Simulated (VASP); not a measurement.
Al32O (a cell with a defect): single point with PBEsol

Al32O (a cell with a defect):

```
CELL_PARAMETERS angstrom
8.10000 0.00000 0.00000
0.00000 8.10000 0.00000
0.00000 0.00000 8.10000
ATOMIC_POSITIONS crystal
Al 0.49922 0.99913 0.00049
Al 0.75007 0.24028 0.99804
Al 0.75243 0.99945 0.24921
Al 0.00268 0.00203 0.00012
Al 0.25449 0.25826 0.00444
Al 0.51723 0.50165 0.00645
Al 0.74748 0.76140 0.99796
Al 0.25046 0.99912 0.24925
Al 0.50108 0.24770 0.25110
Al 0.74530 0.49892 0.25938
Al 0.49918 0.99945 0.50248
Al 0.74416 0.24633 0.49420
Al 0.73839 0.99697 0.74780
Al 0.96431 0.50523 0.00630
Al 0.25456 0.74749 0.00454
Al 0.00124 0.25205 0.25210
Al 0.25647 0.50166 0.26739
Al 0.50219 0.75310 0.25220
Al 0.99776 0.99698 0.48844
Al 0.24800 0.24024 0.50014
Al 0.50941 0.49891 0.49535
Al 0.74711 0.75210 0.49715
Al 0.25010 0.00205 0.75271
Al 0.50199 0.25209 0.75130
Al 0.74948 0.49931 0.74355
Al 0.00210 0.74731 0.24904
Al 0.99348 0.49930 0.49954
Al 0.24793 0.76147 0.49751
Al 0.98619 0.23335 0.73619
Al 0.25626 0.50521 0.71428
Al 0.49899 0.74729 0.75216
Al 0.99161 0.76486 0.74162
O 0.15995 0.45075 0.90987
```

```yaml
Program: VASP 6.6.1
Task: single point
Functional: PBEsol
Potentials_or_basis: VASP PAW PBE potentials, release 64 (Al, O)
Cutoff: 520 eV
k_mesh: 2 × 2 × 2
Occupations: fermi-dirac, width 0.15 eV
Spin: no spin polarisation
```

```json
{"Pressure": "-0.3 GPa", "Largest force": "0.809 eV/Å", "Band gap on the k mesh": "zero (bands 51 and 52 overlap by 0.87 eV)"}
```

Forces in eV/Å, atoms in the order of the input:
```
Al   0.018  0.000  0.002
Al   0.014  0.053  0.003
Al  -0.007  0.009 -0.002
Al  -0.011  0.057 -0.004
Al   0.036 -0.108  0.040
Al  -0.061  0.047 -0.008
Al  -0.031  0.011  0.001
Al   0.002  0.001  0.017
Al   0.007  0.015  0.008
Al  -0.005  0.003 -0.011
Al  -0.001  0.009 -0.007
Al  -0.023  0.007 -0.022
Al   0.011 -0.028 -0.004
Al   0.066  0.105  0.034
Al   0.033  0.225  0.035
Al  -0.010  0.006  0.037
Al  -0.011  0.047 -0.065
Al   0.024  0.032  0.024
Al  -0.004 -0.029  0.011
Al   0.004  0.054  0.012
Al  -0.012  0.003 -0.004
Al   0.022  0.007  0.021
Al  -0.004  0.055 -0.011
Al   0.040  0.005 -0.012
Al  -0.005  0.005  0.015
Al   0.002  0.019 -0.013
Al   0.015  0.006 -0.006
Al   0.002  0.009 -0.030
Al  -0.019  0.032 -0.018
Al   0.036  0.108  0.058
Al  -0.012  0.021  0.001
Al   0.063 -0.012  0.063
O   -0.177 -0.772 -0.165
```

Stress tensor (GPa, compression positive):
```
-0.08  0.11  0.34
 0.11 -0.69  0.10
 0.34  0.10 -0.08
```

Levels at points of the mesh, in eV from the Fermi level:
```csv
k point,band 49,band 50,band 51,band 52,band 53,band 54
"(0.00, 0.00, 0.00)",0.22,0.23,0.39,0.39,0.46,0.59
"(0.50, 0.00, 0.00)",-0.22,-0.17,-0.13,-0.06,-0.03,0.06
"(0.00, 0.50, 0.00)",-0.20,-0.16,-0.14,-0.10,0.15,0.15
"(0.00, 0.00, 0.50)",-0.22,-0.17,-0.13,-0.06,-0.03,0.06
"(0.50, 0.50, 0.00)",-0.23,-0.12,0.06,0.56,0.97,1.01
"(0.00, 0.50, 0.50)",-0.23,-0.12,0.06,0.56,0.97,1.01
"(0.50, 0.00, 0.50)",-0.23,-0.07,-0.03,0.57,0.99,1.01
"(0.50, 0.50, 0.50)",-0.55,-0.53,-0.51,-0.49,-0.47,-0.44
```

Run time: 4.4 min on 1 thread of Intel(R) Xeon(R) 6975P-C (Granite Rapids), with other jobs on the host, peak memory 0.57 GiB.

Caveat: the k points lie up to 0.39 Å⁻¹ apart, too coarse for converged energies and pressures of a metal; the PAW data sets were made with another functional, which shifts forces and pressure a little.
